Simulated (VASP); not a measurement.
# BeCd2S3 in VASP: notebook, part 2 of 2

VASP 6.6.1. The steps go on from the part before.

**3. Single point, PBE**

This run uses another cell than the first one, of 30.69 Å³/atom.

The input, INCAR:

```
SYSTEM = BeCd2S3
PREC = Accurate
ENCUT = 600
EDIFF = 1E-6
ISMEAR = 0
SIGMA = 0.15
LREAL = .False.
LASPH = .True.
NELM = 120
ALGO = Normal
ISIF = 2
LWAVE = .False.
LCHARG = .False.
GGA = PE
NBANDS = 31
GGA_COMPAT = .False.
```

The input, KPOINTS:

```
Automatic mesh
0
Gamma
  3 3 2
  0 0 0
```

The input, POSCAR:

```
BeCd2S3
1.0
    5.1440109442      0.0000000000      0.0000000000
    0.0000000000      5.1440109442      0.0000000000
    0.0000000000      0.0000000000      6.9584856143
Be Cd S
1 2 3
Direct
    0.5000000000      0.5000000000      0.0000000000
    0.0000000000      0.5000000000      0.0000000000
    0.5000000000      0.0000000000      0.0000000000
    0.0000000000      0.0000000000      0.5000000000
    0.0000000000      0.0000000000      0.8116336743
    0.0000000000      0.0000000000      0.1883663257
```

Potentials or basis: VASP PAW PBE potentials, release 64 (Be, Cd, S).

Launch:

```
cat potpaw_PBE.64/Be/POTCAR potpaw_PBE.64/Cd/POTCAR potpaw_PBE.64/S/POTCAR > POTCAR
mpirun -np 1 vasp_std > vasp.out
```

OUTCAR:

```text
SYSTEM = BeCd2S3
   PREC = Accurate
   ENCUT = 600
   EDIFF = 1E-6
   ISMEAR = 0
   LREAL = .False.
   LASPH = .True.
   NELM = 120
   ISIF = 2
   GGA = PE

 ion  position               nearest neighbor table
   1  0.500  0.500  0.000-   2 2.57   3 2.57   3 2.57   2 2.57
   2  0.000  0.500  0.000-   1 2.57   1 2.57   6 2.89   5 2.89   6 2.89   5 2.89   3 3.64   3 3.64
                             3 3.64   3 3.64
   3  0.500  0.000  0.000-   1 2.57   1 2.57   6 2.89   5 2.89   5 2.89   6 2.89   2 3.64   2 3.64
                             2 3.64   2 3.64
   4  0.000  0.000  0.500-   5 2.17   6 2.17
   5  0.000  0.000  0.812-   4 2.17   6 2.62   2 2.89   3 2.89   2 2.89   3 2.89
   6  0.000  0.000  0.188-   4 2.17   5 2.62   2 2.89   3 2.89   2 2.89   3 2.89

  LATTYP: Found a simple tetragonal cell.
 ALAT       =     5.1440109442
 C/A-ratio  =     1.3527353829

  Lattice vectors:

 A1 = (   5.1440109442,   0.0000000000,   0.0000000000)
 A2 = (   0.0000000000,   5.1440109442,   0.0000000000)
 A3 = (   0.0000000000,   0.0000000000,   6.9584856143)

Analysis of symmetry for initial positions (statically):
=====================================================================
 Subroutine PRICEL returns:
 Original cell was already a primitive cell.

 Routine SETGRP: Setting up the symmetry group for a
 simple tetragonal supercell.

 Subroutine GETGRP returns: Found 16 space group operations
 (whereof 16 operations were pure point group operations)
 out of a pool of 16 trial point group operations.

The static configuration has the point symmetry D_4h.

Analysis of symmetry for dynamics (positions and initial velocities):
=====================================================================
 Subroutine PRICEL returns:
 Original cell was already a primitive cell.

 Routine SETGRP: Setting up the symmetry group for a
 simple tetragonal supercell.

 Subroutine GETGRP returns: Found 16 space group operations
[... 114 lines left out ...]
  Fermi-wavevector in a.u.,A,eV,Ry     =   1.015905  1.919781 14.042056  1.032062
  Thomas-Fermi vector in A             =   2.149217
   LORBIT       =      0    0 simple, 1 ext, 2 COOP (PROOUT), +10 PAW based schemes
   GGA     = PE    functional components
   LHFCALC =     F    Hartree Fock is set to
   AEXX    =    0.0000 exact exchange contribution
   IVDW    =     0    specifies the selected vdW correction
   LEPSILON=     F    determine dielectric tensor
   LRPA    =     F    only Hartree local field effects (RPA)
 non-spin polarized calculation
 Gauss-broadening in eV      SIGMA  =   0.15
  energy-cutoff  :      600.00
  volume of cell :      184.13
 maximum number of plane-waves:      6204
 NGX is ok and might be reduce to    42

 number of electron      44.0000009 magnetization

 Free energy of the ion-electron system (eV)
  ---------------------------------------------------
  ext. energy  EPLUGINS =         0.00000000
  ---------------------------------------------------
  free energy    TOTEN  =       -14.23398802 eV

  energy without entropy =      -14.20180392  energy(sigma->0) =      -14.21789597

 E-fermi :   0.7462     XC(G=0):  -7.4622

 val. band max:        0.5424844379   @ k =   0.3333   0.3333   0.5000
 cond. band min:       0.8913986494   @ k =   0.3333   0.0000   0.5000
 fundamental gap:      0.3489142115
 Fermi energy:         0.7462161263

 k-point     1 :       0.0000    0.0000    0.0000
  band No.  band energies     occupation
      1     -14.3368      2.00000
      2     -12.1812      2.00000
      3     -10.9424      2.00000
      4      -8.1695      2.00000
      5      -7.9577      2.00000
      6      -7.8163      2.00000
[... 193 lines left out ...]
     30       5.6199      0.00000
     31       6.6436      0.00000

------------------------ aborting loop because EDIFF is reached ----------------------------------------

  FORCE on cell =-STRESS in cart. coord.  units (eV):
  Direction    XX          YY          ZZ          XY          YZ          ZX
  --------------------------------------------------------------------------------------
  -------------------------------------------------------------------------------------
  Total       -0.0918381     -0.0918381      0.7268435      0.0000000      0.0000000      0.0000000
  in kB       -0.7991257     -0.7991257      6.3245991      0.0000000      0.0000000      0.0000000
  external PRESSURE =       1.5754492 kB  Pullay stress =       0.0000000 kB

 VOLUME and BASIS-vectors are now :
 -----------------------------------------------------------------------------
  energy-cutoff  :      600.00
  volume of cell :      184.13
      direct lattice vectors                 reciprocal lattice vectors
     5.144010944  0.000000000  0.000000000     0.194400831  0.000000000  0.000000000
     0.000000000  5.144010944  0.000000000     0.000000000  0.194400831  0.000000000
     0.000000000  0.000000000  6.958485614     0.000000000  0.000000000  0.143709430

 POSITION                                       TOTAL-FORCE (eV/Angst)
 -----------------------------------------------------------------------------------
      2.57201      2.57201      0.00000         0.000000      0.000000      0.000000
      0.00000      2.57201      0.00000         0.000000      0.000000      0.000000
      2.57201      0.00000      0.00000         0.000000      0.000000      0.000000
      0.00000      0.00000      3.47924         0.000000      0.000000      0.000000
      0.00000      0.00000      5.64774         0.000000     -0.000000     -0.069650
      0.00000      0.00000      1.31074         0.000000     -0.000000      0.069650
 -----------------------------------------------------------------------------------
    total drift:                                0.000000      0.000000     -0.000000

  FREE ENERGIE OF THE ION-ELECTRON SYSTEM (eV)
  ---------------------------------------------------
  free  energy   TOTEN  =       -14.2339880245 eV

  energy  without entropy=      -14.2018039243  energy(sigma->0) =      -14.21789597
```

OSZICAR:

```text
N       E                     dE             d eps       ncg     rms          rms(c)
DAV:   1     0.296978828217E+03    0.29698E+03   -0.20996E+04   372   0.136E+03
DAV:   2     0.775672045715E+01   -0.28922E+03   -0.27706E+03   422   0.300E+02
DAV:   3    -0.148254267830E+02   -0.22582E+02   -0.22114E+02   450   0.781E+01
DAV:   4    -0.152891758653E+02   -0.46375E+00   -0.46245E+00   428   0.108E+01
DAV:   5    -0.153010811861E+02   -0.11905E-01   -0.11899E-01   497   0.172E+00    0.151E+01
DAV:   6    -0.143366701838E+02    0.96441E+00   -0.83109E+00   438   0.136E+01    0.106E+01
DAV:   7    -0.143075342179E+02    0.29136E-01   -0.26028E+00   459   0.492E+00    0.604E+00
DAV:   8    -0.142355107080E+02    0.72024E-01   -0.23357E-01   452   0.215E+00    0.639E-01
DAV:   9    -0.142334673982E+02    0.20433E-02   -0.49379E-02   457   0.798E-01    0.344E-01
DAV:  10    -0.142334789964E+02   -0.11598E-04   -0.23339E-03   428   0.213E-01    0.244E-01
DAV:  11    -0.142337505813E+02   -0.27158E-03   -0.86531E-04   421   0.126E-01    0.774E-02
DAV:  12    -0.142339558062E+02   -0.20522E-03   -0.28340E-04   443   0.690E-02    0.466E-02
DAV:  13    -0.142339662877E+02   -0.10481E-04   -0.45093E-05   442   0.294E-02    0.164E-02
DAV:  14    -0.142339882991E+02   -0.22011E-04   -0.24448E-05   421   0.207E-02    0.708E-03
DAV:  15    -0.142339880245E+02    0.27464E-06   -0.54075E-07   299   0.387E-03
   1 F= -.14233988E+02 E0= -.14217896E+02  d E =-.321841E-01
```

Wall time 90 s (1 thread of Intel Xeon 8259CL, shared host); peak memory 0.31 GiB.

What came out:

```
Free energy            : -14.2340 eV
Pressure               : 0.2 GPa
Largest force          : 0.070 eV/Å
Band gap on the k mesh : zero (bands 22 and 23 overlap by 0.68 eV)
```

Forces on the atoms (eV/Å):
```
Be   0.000  0.000  0.000
Cd   0.000  0.000  0.000
Cd   0.000  0.000  0.000
S    0.000  0.000  0.000
S    0.000  0.000 -0.070
S    0.000  0.000  0.070
```

Stress tensor (GPa, compression positive):
```
-0.08  0.00  0.00
 0.00 -0.08  0.00
 0.00  0.00  0.63
```

Levels at points of the mesh, in eV from the Fermi level:
```
           k point  band 18  band 19  band 20  band 21  band 22  band 23  band 24  band 25  band 26  band 27
(0.00, 0.00, 0.00)    -2.22    -1.89    -1.89    -1.31    -1.31    -0.48     0.72     0.72     0.77     3.94
(0.00, 0.00, 0.50)    -3.09    -3.09    -0.45     0.20     0.20     0.27     0.49     0.49     1.28     3.25
```

Caveat: the k points lie up to 0.45 Å⁻¹ apart, too coarse for converged energies and pressures of a metal; semilocal functionals underestimate gaps, and a narrow one can read as zero.

The gap in the log of VASP goes by the Fermi energy; the results here count the filled bands.